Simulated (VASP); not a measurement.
# Sr (P6_3/mmc) in VASP: a series of runs

Sr is run at these levels: PBEsol; tasks: relaxation of cell and atoms.

All numbers are computed with VASP 6.6.1; they aren't measurements. Logs are shortened: lines on timing, memory, paths and dates and some standing lists are left out, and cuts for length are marked.

### Step 1. The cell of the first run

The structure is hexagonal, space group P6_3/mmc (No. 194). The conventional cell has a = 4.168 Å, b = 4.168 Å, c = 6.835 Å, α = 90.00°, β = 90.00°, γ = 120.00°. Sr (site symmetry -6m2) has 12 Sr at 4.17 to 4.18 Å within 5.5 Å.

This isn't the form of Sr at room conditions, which is fcc.

### Step 2. Relaxation of cell and atoms, PBEsol, target pressure 2 GPa, at which the enthalpy is minimised

INCAR

```
  PREC = Accurate
  ENCUT = 600
  EDIFF = 1E-6
  ISMEAR = 0
  SIGMA = 0.1
  LREAL = False
  LASPH = True
  NELM = 60
  ALGO = Fast
  ISIF = 3
  LWAVE = False
  LCHARG = False
  GGA = PS
  IBRION = 2
  NSW = 70
  EDIFFG = -0.008
  PSTRESS = 20.0
```

KPOINTS

```
Automatic mesh
0
Gamma
  12 12 6
```

POSCAR

```
Sr
1.0
    4.1676945666      0.0000000000      0.0000000000
   -2.0838472833      3.6093293699      0.0000000000
    0.0000000000      0.0000000000      6.8345063932
Sr
2
Direct
    0.3333333333      0.6666666667      0.2500000000
    0.6666666667      0.3333333333      0.7500000000
```

Potentials or basis: VASP PAW PBE potentials, release 64 (Sr_sv).

Launch:

```bash
> cat potpaw_PBE.64/Sr_sv/POTCAR > POTCAR
> mpirun -np 1 vasp_std > vasp.out
```

OUTCAR:

```text
PREC = Accurate
   ENCUT = 600
   EDIFF = 1E-6
   ISMEAR = 0
   LREAL = False
   LASPH = True
   NELM = 60
   ISIF = 3
   GGA = PS
   IBRION = 2
   NSW = 70
   EDIFFG = -0.008
   PSTRESS = 20.0

 ion  position               nearest neighbor table
   1  0.333  0.667  0.250-   2 4.18   2 4.18   2 4.18   2 4.18   2 4.18   2 4.18
   2  0.667  0.333  0.750-   1 4.18   1 4.18   1 4.18   1 4.18   1 4.18   1 4.18

  LATTYP: Found a hexagonal cell.
 ALAT       =     4.1676945666
 C/A-ratio  =     1.6398769833

  Lattice vectors:

 A1 = (   4.1676945666,   0.0000000000,   0.0000000000)
 A2 = (  -2.0838472833,   3.6093293699,   0.0000000000)
 A3 = (   0.0000000000,   0.0000000000,   6.8345063932)

Analysis of symmetry for initial positions (statically):
=====================================================================
 Subroutine PRICEL returns:
 Original cell was already a primitive cell.

 Routine SETGRP: Setting up the symmetry group for a
 hexagonal supercell.

 Subroutine GETGRP returns: Found 24 space group operations
 (whereof 12 operations were pure point group operations)
 out of a pool of 24 trial point group operations.

The static configuration has the point symmetry D_3d.
 The point group associated with its full space group is D_6h.

Analysis of symmetry for dynamics (positions and initial velocities):
=====================================================================
 Subroutine PRICEL returns:
 Original cell was already a primitive cell.

 Routine SETGRP: Setting up the symmetry group for a
 hexagonal supercell.

 Subroutine GETGRP returns: Found 24 space group operations
 (whereof 12 operations were pure point group operations)
 out of a pool of 24 trial point group operations.

The dynamic configuration has the point symmetry D_3d.
 The point group associated with its full space group is D_6h.

 Subroutine INISYM returns: Found 24 space group operations
 (whereof 12 operations are pure point group operations),
 and found     1 'primitive' translations

----------------------------------------------------------------------------------------

                                     Primitive cell

  volume of cell :     102.8086

  direct lattice vectors                    reciprocal lattice vectors
[... 99 lines left out ...]
   NUPDOWN=      -1.0000    fix difference up-down
   EMIN   =  10.00;   EMAX   =-10.00  energy-range for DOS
   EFERMI =   0.00;   METHOD = LEGACY
   ISMEAR =     0;   SIGMA  =   0.10  broadening in eV -4-tet -1-fermi 0-gaus
   EFERMI_NEDOS =   21; number of points for ismear=-14 and -15
   IALGO  =     68    algorithm
   IMIX   =      4    mixing-type and parameters
     AMIX     =   0.40;   BMIX     =  1.00
     AMIX_MAG =   1.60;   BMIX_MAG =  1.00
  volume/ion in A,a.u.               =      51.40       346.89
  Fermi-wavevector in a.u.,A,eV,Ry     =   0.948582  1.792560 12.242634  0.899808
  Thomas-Fermi vector in A             =   2.076784
   LORBIT       =      0    0 simple, 1 ext, 2 COOP (PROOUT), +10 PAW based schemes
   GGA     = PS    functional components
   LHFCALC =     F    Hartree Fock is set to
   AEXX    =    0.0000 exact exchange contribution
   IVDW    =     0    specifies the selected vdW correction
   LEPSILON=     F    determine dielectric tensor
   LRPA    =     F    only Hartree local field effects (RPA)
 conjugate gradient relaxation of ions
 non-spin polarized calculation
 RMM-DIIS sequential band-by-band and
 Gauss-broadening in eV      SIGMA  =   0.10
  energy-cutoff  :      600.00
  volume of cell :      102.81
 maximum number of plane-waves:      3458
 NGX is ok and might be reduce to    36

--------------------------------------- Ionic step        1  -------------------------------------------

 number of electron      20.0000000 magnetization

 Free energy of the ion-electron system (eV)
  ---------------------------------------------------
  ext. energy  EPLUGINS =         0.00000000
  ---------------------------------------------------
  free energy    TOTEN  =        -3.67390229 eV

  energy without entropy =       -3.66066049  energy(sigma->0) =       -3.66728139

------------------------ aborting loop because EDIFF is reached ----------------------------------------

  FORCE on cell =-STRESS in cart. coord.  units (eV):
  Direction    XX          YY          ZZ          XY          YZ          ZX
  --------------------------------------------------------------------------------------
  -------------------------------------------------------------------------------------
  Total        0.1625861      0.1625861      0.1494144      0.0000000      0.0000000      0.0000000
  in kB        2.5337540      2.5337540      2.3284849      0.0000000      0.0000000      0.0000000
  external PRESSURE =     -17.5346691 kB  Pullay stress =      20.0000000 kB
[... 177 lines left out ...]
--------------------------------------- Ionic step        6  -------------------------------------------

 number of electron      20.0000000 magnetization

 Free energy of the ion-electron system (eV)
  ---------------------------------------------------
  ext. energy  EPLUGINS =         0.00000000
  ---------------------------------------------------
  free energy    TOTEN  =        -3.59909516 eV

  energy without entropy =       -3.58531522  energy(sigma->0) =       -3.59220519

 E-fermi :   2.1533     XC(G=0):  -8.0270

 val. band max:        2.1511616248   @ k =   0.3333   0.0833   0.0000
 cond. band min:       2.1554783726   @ k =   0.3333   0.3333   0.1667
 fundamental gap:      0.0043167478
 Fermi energy:         2.1533127465

 k-point     1 :       0.0000    0.0000    0.0000
  band No.  band energies     occupation
      1     -34.0207      2.00000
      2     -33.9883      2.00000
      3     -16.2422      2.00000
      4     -15.9196      2.00000
      5     -15.9196      2.00000
      6     -15.8718      2.00000
      7     -15.8718      2.00000
      8     -15.8704      2.00000
      9      -1.7709      2.00000
     10       0.8873      2.00000
     11       2.5025      0.00000
     12       4.6036      0.00000
     13       4.6469      0.00000
     14       4.6469      0.00000
[... 377 lines left out ...]
      1     -33.9954      2.00000
      2     -33.9793      2.00000
      3     -16.1730      2.00000
      4     -16.1133      2.00000
      5     -16.0785      2.00000
      6     -15.9799      2.00000
      7     -15.9216      2.00000
      8     -15.9150      2.00000
      9      -0.0075      2.00000
     10       1.7128      2.00000
     11       2.3974      0.00056
     12       2.8085      0.00000
     13       3.8909      0.00000
     14       4.0696      0.00000

 [... further k-points ...]
[... 5 lines left out ...]
  --------------------------------------------------------------------------------------
  -------------------------------------------------------------------------------------
  Total        1.1391261      1.1391261      1.1403384      0.0000000      0.0000000     -0.0000000
  in kB       19.9539597     19.9539597     19.9751960      0.0000000      0.0000000     -0.0000000
  external PRESSURE =      -0.0389615 kB  Pullay stress =      20.0000000 kB
[... 21 lines left out ...]
  energy  without entropy=       -3.5853152219  energy(sigma->0) =       -3.59220519

  enthalpy is  TOTEN    =        -2.4573407147 eV   P V=        1.1417544431

 reached required accuracy - stopping structural energy minimisation
```

Wall time 4.9 min (1 thread of Intel Xeon Platinum 8559C (Emerald Rapids), shared host); peak memory 0.35 GiB.

Results:

```yaml
Free_energy: -3.5991 eV
Relaxed_volume: 45.73 Å³/atom
Relaxed_cell: a = 4.004 Å, b = 4.004 Å, c = 6.587 Å, α = 90.00°, β = 90.00°, γ = 120.00°
Space_group_after_relaxing_to_0.1_Å: P6_3/mmc (No. 194)
Energy_change_on_relaxing_the_run_minimises_the_enthalpy: +37.4 meV/atom
Ionic_steps: 6
Pressure_after_relaxing: 2.0 GPa
Band_gap_on_the_k_mesh: zero (bands 10 and 11 overlap by 0.23 eV)
```

Step by step:
| step | energy change (eV) | largest force (eV/Å) | pressure (GPa) | volume (Å³) |
| --- | --- | --- | --- | --- |
| 1 | 0.0000 | 0.0000 | 0.25 | 102.81 |
| 2 | 0.0408 | 0.0000 | 1.42 | 94.66 |
| 3 | 0.0716 | 0.0000 | 1.95 | 91.73 |
| 4 | 0.0747 | 0.0000 | 2.01 | 91.48 |
| 5 | 0.0747 | 0.0000 | 2.00 | 91.47 |
| 6 | 0.0748 | 0.0000 | 2.00 | 91.46 |

Final structure:
```
CELL_PARAMETERS angstrom
4.00430 0.00000 0.00000
-2.00215 3.46782 0.00000
0.00000 0.00000 6.58673
ATOMIC_POSITIONS crystal
Sr 0.33333 0.66667 0.25000
Sr 0.66667 0.33333 0.75000
```

Caveat: the cell is relaxed towards a set pressure, so the run minimises the enthalpy, not the energy; the PAW data sets were made with another functional, which shifts forces and pressure a little.

### Step 3. Relaxation of cell and atoms, PBEsol, target pressure 5 GPa, at which the enthalpy is minimised

This run uses another cell than the first one, of 42.19 Å³/atom.

INCAR

```
SYSTEM = Sr
ALGO = Fast
EDIFF = 1E-7
EDIFFG = -0.008
ENCUT = 600
GGA = PS
IBRION = 2
ISIF = 3
ISMEAR = 0
LASPH = .TRUE.
LCHARG = .FALSE.
LREAL = .FALSE.
LWAVE = .FALSE.
NELM = 60
NSW = 70
PREC = Accurate
PSTRESS = 50.0
SIGMA = 0.1
```

KPOINTS

```
k-points
0
G
  12 12 8
  0 0 0
```

POSCAR

```
Sr
1.0
    3.8991124963      0.0000000000      0.0000000000
   -1.9495562481      3.3767304740      0.0000000000
    0.0000000000      0.0000000000      6.4080501337
Sr
2
Direct
    0.3333333333      0.6666666667      0.2500000000
    0.6666666667      0.3333333333      0.7500000000
```

Potentials or basis: VASP PAW PBE potentials, release 64 (Sr_sv).

Launch:

```bash
> cat potpaw_PBE.64/Sr_sv/POTCAR > POTCAR
> mpirun -np 1 vasp_std > vasp.out
```

Wall time 5.7 min (1 thread of Intel Xeon Platinum 8559C (Emerald Rapids), shared host); peak memory 0.32 GiB.

Results (log left out):

```yaml
Free_energy: -3.3403 eV
Relaxed_volume: 39.60 Å³/atom
Relaxed_cell: a = 3.804 Å, b = 3.804 Å, c = 6.319 Å, α = 90.00°, β = 90.00°, γ = 120.00°
Space_group_after_relaxing_to_0.1_Å: P6_3/mmc (No. 194)
Energy_change_on_relaxing_the_run_minimises_the_enthalpy: +68.5 meV/atom
Ionic_steps: 7
Pressure_after_relaxing: 5.0 GPa
Band_gap_on_the_k_mesh: zero (bands 10 and 11 overlap by 0.42 eV)
```

The path:
| step | energy change (eV) | largest force (eV/Å) | pressure (GPa) | volume (Å³) |
| --- | --- | --- | --- | --- |
| 1 | 0.0000 | 0.0000 | 3.57 | 84.37 |
| 2 | 0.1173 | 0.0000 | 4.83 | 79.85 |
| 3 | 0.1345 | 0.0000 | 5.00 | 79.29 |
| 4 | 0.1376 | 0.0000 | 5.04 | 79.19 |
| 5 | 0.1373 | 0.0000 | 5.03 | 79.19 |
| 6 | 0.1371 | 0.0000 | 5.03 | 79.20 |
| 7 | 0.1371 | 0.0000 | 5.03 | 79.20 |

Final structure:
```
Sr
1.0
     3.80414    0.00000    0.00000
    -1.90207    3.29448    0.00000
     0.00000    0.00000    6.31922
Sr
2
Direct
  0.33333 0.66667 0.25000
  0.66667 0.33333 0.75000
```

Levels at points of the mesh, in eV from the Fermi level:
| k point | band 6 | band 7 | band 8 | band 9 | band 10 | band 11 | band 12 | band 13 | band 14 |
| --- | --- | --- | --- | --- | --- | --- | --- | --- | --- |
| (0.00, 0.00, 0.00) | -17.65 | -17.65 | -17.65 | -4.03 | -1.32 | 0.72 | 2.58 | 2.70 | 2.70 |
| (0.50, 0.00, 0.00) | -17.86 | -17.78 | -17.74 | -1.05 | -0.51 | -0.21 | 0.48 | 1.75 | 2.49 |
| (0.00, 0.00, 0.50) | -17.69 | -17.69 | -17.69 | -2.80 | -2.80 | 1.42 | 1.42 | 2.71 | 2.71 |
| (0.50, 0.00, 0.50) | -17.80 | -17.80 | -17.80 | -1.02 | -1.02 | 0.64 | 0.64 | 1.72 | 1.72 |

Caveat: the cell is relaxed towards a set pressure, so the run minimises the enthalpy, not the energy; the PAW data sets were made with another functional, which shifts forces and pressure a little.
